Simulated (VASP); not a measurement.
This VASP 6.6.1 run on MoS2 needs a look.

File INCAR:

```
SYSTEM = MoS2
GGA      = PE             ! functional
LDIPOL   = .True.       
IDIPOL   = 3            
DIPOL    = 0.5 0.5 0.500
ISMEAR   = -5             ! smearing method
SIGMA    = 0.03           ! smearing width, eV
LWAVE    = .False.        ! write WAVECAR
LCHARG   = .False.        ! write CHGCAR
NBANDS   = 26             ! bands
PREC     = Accurate       ! precision mode
LASPH    = .True.         ! aspherical terms in the spheres
LREAL    = .False.        ! projectors in reciprocal space
ALGO     = Normal         ! electronic algorithm
EDIFF    = 1E-6           ! SCF threshold, eV
NELM     = 82             ! most SCF steps
GGA_COMPAT= .False.      
ENCUT    = 300            ! plane-wave cutoff, eV
EFERMI   = MIDGAP       
LMAXMIX  = 4              ! l up to which the mixer works
NELMDL   = -8
```

Contents of KPOINTS:

```
Automatic mesh
0
Gamma
  1 1 1
  0 0 0
```

Contents of KPOINTS_OPT:

```
path GMKGALHA,LM,KH
12
line-mode
reciprocal
 0.0000000000  0.0000000000  0.0000000000  G
 0.5000000000  0.0000000000  0.0000000000  M

 0.5000000000  0.0000000000  0.0000000000  M
 0.3333333333 -0.3333333333  0.0000000000  K

 0.3333333333 -0.3333333333  0.0000000000  K
 0.0000000000  0.0000000000  0.0000000000  G

 0.0000000000  0.0000000000  0.0000000000  G
 0.0000000000  0.0000000000 -0.5000000000  A

 0.0000000000  0.0000000000 -0.5000000000  A
 0.5000000000  0.0000000000 -0.5000000000  L

 0.5000000000  0.0000000000 -0.5000000000  L
 0.3333333333 -0.3333333333 -0.5000000000  H

 0.3333333333 -0.3333333333 -0.5000000000  H
 0.0000000000  0.0000000000 -0.5000000000  A

 0.5000000000  0.0000000000 -0.5000000000  L
 0.5000000000  0.0000000000  0.0000000000  M

 0.3333333333 -0.3333333333  0.0000000000  K
 0.3333333333 -0.3333333333 -0.5000000000  H
```

File POSCAR:

```
MoS2
1.0
    3.1599999999      0.0000000000      0.0000000000
    1.5800000000      2.7366402759      0.0000000000
    0.0000000000      0.0000000000     19.0811500000
S Mo
2 1
Direct
    0.0000000000      0.0000000000      0.4192619418
    0.0000000000      0.0000000000      0.5807380582
    0.6666666667      0.6666666667      0.5001611538
```

Potentials or basis: VASP PAW PBE potentials, release 64 (S, Mo_sv).

The run is started by

```sh
$ cat potpaw_PBE.64/S/POTCAR potpaw_PBE.64/Mo_sv/POTCAR > POTCAR
$ mpirun -np 1 vasp_std > vasp.out
```

OUTCAR:

```text
SYSTEM = MoS2
   GGA = PE
   ISMEAR = -5
   PREC = Accurate
   LASPH = .True.
   LREAL = .False.
   EDIFF = 1E-6
   NELM = 82
   ENCUT = 300
   EFERMI = MIDGAP
   NELMDL = -8

|       ---->  I REFUSE TO CONTINUE WITH THIS SICK JOB ... BYE!!! <----       |
|                                                                             |
 -----------------------------------------------------------------------------
```

On the terminal:

```text
POSCAR found type information on POSCAR S Mo
 POSCAR found :  2 types and       3 ions
[... 17 lines left out ...]

1
```

Q: Diagnose the run.

A: The input was rejected before any iteration. The input holds a flaw that was put in on purpose: tetrahedra on too few k points (ISMEAR = -5; KPAR = left out; k = 1 × 1 × 1).

A sound run on the same cell differs in these lines of the main input:
```diff
@@ -6 +6 @@
-ISMEAR   = -5             ! smearing method
+ISMEAR   = 0              ! smearing method
@@ -16 +16 @@
-NELM     = 82             ! most SCF steps
+NELM     = 120            ! most SCF steps
```
